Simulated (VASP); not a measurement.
Here is a VASP 6.6.1 calculation.

Contents of INCAR:

```
  PREC = Accurate
  ENCUT = 520
  EDIFF = 1E-7
  ISMEAR = 0
  SIGMA = 0.15
  LREAL = F
  LASPH = T
  NELM = 80
  ALGO = Fast
  ISIF = 2
  LWAVE = F
  LCHARG = T
  GGA = PS
  LELF = T
  LVHAR = T
  NBANDS = 34
```

The input KPOINTS:

```
Automatic mesh
0
Gamma
  12 12 12
```

Contents of POSCAR:

```
CoW3
1.0
    3.8582449849      0.0000000000      0.0000000000
    0.0000000000      3.8582449849     -0.0771648997
    0.0000000000     -0.0771648997      3.8582449849
Co W
1 3
Direct
    0.0000000000      0.0000000000      0.0000000000
    0.0000000000      0.5000000000      0.5000000000
    0.5000000000      0.0000000000      0.5000000000
    0.5000000000      0.5000000000      0.0000000000
```

Potentials or basis: VASP PAW PBE potentials, release 64 (Co, W_sv).

Command:

```sh
$ cat potpaw_PBE.64/Co/POTCAR potpaw_PBE.64/W_sv/POTCAR > POTCAR
$ mpirun -np 1 vasp_std > vasp.out
```

Problem. Predict the pressure.

Solution. 1.1 GPa.

Problem. Estimate the band gap on the k mesh.

Solution. Zero (an odd number of electrons rules out a gap without spin polarisation).

Stress tensor (GPa, compression positive):
```
0.82 0.00 0.00
0.00 1.17 5.18
0.00 5.18 1.17
```

Caveat: the cell differs from its parent crystal (strain -0.0400 x Voigt [0, 0, 0, 1, 0, 0]); the PAW data sets were made with another functional, which shifts forces and pressure a little; spin-orbit coupling is left out, which moves the levels of the heavy elements; the run has no spin polarisation. Spin polarisation is off, so any magnetic state and its effect on volume and gap are missing.

The PBEsol single point behind this (4 atoms in its input) took 5.5 min on one MPI rank of Intel Xeon 6975P-C (Granite Rapids). The host was shared with other jobs.
